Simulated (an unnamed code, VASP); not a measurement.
One calculation of AgI, two programs

```
CELL_PARAMETERS angstrom
4.59000 0.00000 0.00000
-2.29500 3.97506 0.00000
0.00000 0.00000 7.52000
ATOMIC_POSITIONS crystal
I 0.33333 0.66667 0.50000
I 0.66667 0.33333 0.00000
Ag 0.33333 0.66667 0.13000
Ag 0.66667 0.33333 0.63000
```

Alike in both runs: functional PBE; k mesh 7 × 7 × 4; occupations fermi-dirac, width 0.05 eV; no spin polarisation.

```csv
,VASP,unnamed code
version,VASP 6.6.1,unnamed code
potentials or method,"VASP PAW PBE potentials, release 64 (I, Ag)",unnamed-code PAW
plane-wave cutoff (eV),500,420
valence electrons in the cell,36,72
task,single point,band structure
```

```csv
,VASP,unnamed code,unnamed code less VASP
gap on the k mesh at the Fermi level (eV),1.38,1.38,-0.003
least direct gap on the mesh (eV),1.38,1.38,-0.003
pressure (GPa),1.8,1.8,+0.06
"traceless stress, the component that is largest in VASP (GPa)",0.41,0.41,+0.005
rms of the force components (eV/Å),0.047,0.047,+0.0005
```

Atom by atom the forces differ by 0.000 eV/Å (rms over components). With one functional, cell and mesh, what is left measures potentials, basis and numerics. VASP's potentials hold 36 valence electrons a cell and the unnamed code's 72, so a difference there can come from the potentials and not from the codes.

Neither program's run includes spin-orbit coupling.

How long it took:

|  | VASP | unnamed code |
| --- | --- | --- |
| wall time | not given | 43 s |
| run on | 1 core | 1 thread |
| processor | Intel Xeon 6975P-C (Granite Rapids) | Intel Xeon at 2.3 GHz |
| launch command | `mpirun -np 1 vasp_std > vasp.out` | `dft run input.yaml --threads 1 --pin off --max-ram 3584MiB --backend cpu --events-out ev --progress --plain --runs-dir out` |

Each run was timed once on a shared host, so it is rough. A time includes anything else that the run computed. The unnamed code was a development build.
